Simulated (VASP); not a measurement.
# NiO (Fm-3m) in VASP: a series of runs, part 2 of 2

VASP 6.6.1.

**3. Phonons, PBE+U, collinear spin, ferromagnetic start**

Contents of INCAR:

```
ALGO = Normal
EDIFF = 1E-8
ENCUT = 600
GGA = PE
GGA_COMPAT = F
IBRION = 6
ISIF = 2
ISMEAR = 0
ISPIN = 2
LASPH = T
LCHARG = F
LDAU = T
LDAUJ = 0 0
LDAUL = 2 -1
LDAUPRINT = 1
LDAUTYPE = 2
LDAUU = 6.2 0
LMAXMIX = 4
LORBIT = 11
LREAL = F
LWAVE = F
MAGMOM = 1.91 0.21
NELM = 200
NFREE = 2
NSW = 1
POTIM = 0.015
PREC = Accurate
SIGMA = 0.02
```

Contents of KPOINTS:

```
k-points
0
Gamma
  12 12 12
```

Contents of POSCAR:

```
NiO
1.0
    0.0000000000      2.1338478679      2.1338478679
    2.1338478679      0.0000000000      2.1338478679
    2.1338478679      2.1338478679      0.0000000000
Ni O
1 1
Direct
    0.0000000000      0.0000000000      0.0000000000
    0.5000000000      0.5000000000      0.5000000000
```

Potentials or basis: VASP PAW PBE potentials, release 64 (Ni, O).

On the command line:

```bash
cat potpaw_PBE.64/Ni/POTCAR potpaw_PBE.64/O/POTCAR > POTCAR
mpirun -np 1 vasp_std > vasp.out
```

OUTCAR:

```text
EDIFF = 1E-8
   ENCUT = 600
   GGA = PE
   IBRION = 6
   ISIF = 2
   ISMEAR = 0
   ISPIN = 2
   LASPH = T
   LORBIT = 11
   LREAL = F
   NELM = 200
   NFREE = 2
   NSW = 1
   POTIM = 0.015
   PREC = Accurate

 ion  position               nearest neighbor table
   1  0.000  0.000  0.000-   2 2.13   2 2.13   2 2.13   2 2.13   2 2.13   2 2.13
   2  0.500  0.500  0.500-   1 2.13   1 2.13   1 2.13   1 2.13   1 2.13   1 2.13

  LATTYP: Found a face centered cubic cell.
 ALAT       =     4.2676957358

  Lattice vectors:

 A1 = (   0.0000000000,   2.1338478679,   2.1338478679)
 A2 = (   2.1338478679,   0.0000000000,   2.1338478679)
 A3 = (   2.1338478679,   2.1338478679,   0.0000000000)

Analysis of symmetry for initial positions (statically):
=====================================================================
 Subroutine PRICEL returns:
 Original cell was already a primitive cell.

 Routine SETGRP: Setting up the symmetry group for a
 face centered cubic supercell.

 Subroutine GETGRP returns: Found 48 space group operations
 (whereof 48 operations were pure point group operations)
 out of a pool of 48 trial point group operations.

The static configuration has the point symmetry O_h .

Analysis of symmetry for dynamics (positions and initial velocities):
=====================================================================
 Subroutine PRICEL returns:
 Original cell was already a primitive cell.

 Routine SETGRP: Setting up the symmetry group for a
 face centered cubic supercell.

 Subroutine GETGRP returns: Found 48 space group operations
 (whereof 48 operations were pure point group operations)
 out of a pool of 48 trial point group operations.
[... 350 lines left out ...]
  ---------------------------------------------------
  free energy    TOTEN  =       -10.14344436 eV

  energy without entropy =      -10.14344436  energy(sigma->0) =      -10.14344436

 E-fermi :   6.0320     XC(G=0): -12.2714

 val. band max:        5.9282400718   @ k =   0.5000   0.0000   0.0000
 cond. band min:       8.2892377845   @ k =   0.0000   0.0000   0.0000
 fundamental gap:      2.3609977127
 Fermi energy:         6.0320319066

 spin component 1

 k-point     1 :       0.0000    0.0000    0.0000
  band No.  band energies     occupation
      1     -12.3626      1.00000
      2      -0.1276      1.00000
      3      -0.1259      1.00000
      4       0.9868      1.00000
      5       0.9869      1.00000
      6       0.9878      1.00000
      7       4.7519      1.00000
      8       4.7519      1.00000
      9       4.7521      1.00000
     10       8.2892      0.00000
     11      23.4982      0.00000
     12      23.4983      0.00000
[... 786 lines left out ...]
  FREE ENERGIE OF THE ION-ELECTRON SYSTEM (eV)
  ---------------------------------------------------
  free  energy   TOTEN  =       -10.1434443619 eV

  energy  without entropy=      -10.1434443619  energy(sigma->0) =      -10.14344436

 INTERNAL STRAIN TENSORS FROM DISPLACED ATOMS
 ============================================

 INTERNAL STRAIN TENSOR FOR ION    1 for displacements in x,y,z  (eV/Angst):
          X           Y           Z          XY          YZ          ZX
  --------------------------------------------------------------------------------
  x     0.00000     0.00000     0.00000     0.00000     0.00000     0.00000
  y     0.00000     0.00000     0.00000     0.00000     0.00000     0.00000
  z     0.00000     0.00000     0.00000     0.00000     0.00000     0.00000

 INTERNAL STRAIN TENSOR FOR ION    2 for displacements in x,y,z  (eV/Angst):
          X           Y           Z          XY          YZ          ZX
  --------------------------------------------------------------------------------
  x     0.00000     0.00000     0.00000     0.00000     0.00000     0.00000
  y     0.00000     0.00000     0.00000     0.00000     0.00000     0.00000
  z     0.00000     0.00000     0.00000     0.00000     0.00000     0.00000

 Eigenvectors and eigenvalues of the dynamical matrix
 ----------------------------------------------------

   1 f  =    8.338646 THz    52.393256 2PiTHz  278.147282 cm-1    34.485852 meV
             X         Y         Z           dx          dy          dz
      0.000000  0.000000  0.000000     0.000000    0.000000   -0.463504
      2.133848  2.133848  2.133848     0.000000    0.000000    0.886095
[... 21 lines left out ...]
   6 f/i=    0.006273 THz     0.039411 2PiTHz    0.209228 cm-1     0.025941 meV
             X         Y         Z           dx          dy          dz
      0.000000  0.000000  0.000000     0.333618   -0.737657    0.360172
      2.133848  2.133848  2.133848     0.174511   -0.385859    0.188401

 ELASTIC MODULI CONTR FROM IONIC RELAXATION (kBar)
 Direction    XX          YY          ZZ          XY          YZ          ZX
 --------------------------------------------------------------------------------
 XX           0.0000      0.0000      0.0000      0.0000      0.0000      0.0000
 YY           0.0000      0.0000      0.0000      0.0000      0.0000      0.0000
 ZZ           0.0000      0.0000      0.0000      0.0000      0.0000      0.0000
 XY           0.0000      0.0000      0.0000      0.0000      0.0000      0.0000
 YZ           0.0000      0.0000      0.0000      0.0000      0.0000      0.0000
 ZX           0.0000      0.0000      0.0000      0.0000      0.0000      0.0000
 --------------------------------------------------------------------------------

 total charge

# of ion       s       p       d       tot
------------------------------------------
    1        0.326   0.378   8.173   8.877
    2        1.545   3.451   0.000   4.995
--------------------------------------------------
tot          1.871   3.829   8.173  13.872

 magnetization (x)

# of ion       s       p       d       tot
------------------------------------------
    1        0.012   0.012   1.803   1.827
    2        0.016   0.147   0.000   0.163
--------------------------------------------------
tot          0.028   0.159   1.803   1.990
```

OSZICAR:

```text
N       E                     dE             d eps       ncg     rms          rms(c)
DAV:   1     0.996690444069E+02    0.99669E+02   -0.87380E+03  3808   0.171E+03
DAV:   2    -0.266643733826E+01   -0.10234E+03   -0.90417E+02  4059   0.303E+02
[... 57 lines left out ...]
DAV:   5    -0.101434447874E+02   -0.50080E-05   -0.38665E-05  9160   0.712E-02    0.192E-02
DAV:   6    -0.101434444645E+02    0.32297E-06   -0.21067E-06 10992   0.396E-02    0.107E-02
DAV:   7    -0.101434443042E+02    0.16024E-06   -0.12376E-06  8851   0.149E-02    0.315E-03
DAV:   8    -0.101434443495E+02   -0.45273E-07   -0.50360E-07  9562   0.113E-02    0.105E-03
DAV:   9    -0.101434443610E+02   -0.11551E-07   -0.26938E-08  8234   0.192E-03    0.634E-04
DAV:  10    -0.101434443619E+02   -0.89904E-09   -0.30565E-09  4453   0.802E-04
   5 F= -.10143444E+02 E0= -.10143444E+02  d E =-.497103E-16  mag=     2.0000
```

Wall time 6.7 min (1 thread of Oxide Virtual Turin-like, shared host); peak memory 0.24 GiB.

What came out:

```yaml
Net_moment: 2.00 μB per cell
Site_moments: Ni +1.83; O +0.16 μB
Valence_electrons_inside_the_program's_atomic_spheres: Ni 8.88; O 5.00
Highest_phonon_frequency_at_Γ_LO-TO_splitting_left_out: 278 cm⁻¹
```

Phonon frequencies in cm⁻¹ (negative: imaginary):
```
              q point        frequencies
(0.000, 0.000, 0.000)  0 0 0 278 278 278
```

Eigenvalues of the final occupation matrices:
```
    site  spin  trace               eigenvalues
site 1 d     1   5.00  0.98 0.98 0.98 1.03 1.03
site 1 d     2   3.20  0.13 0.13 0.98 0.98 0.98
```

Caveat: the cell stands under pressure or tension, which shifts response properties; a cell with one magnetic atom can't hold antiferromagnetic order, which such compounds often take.
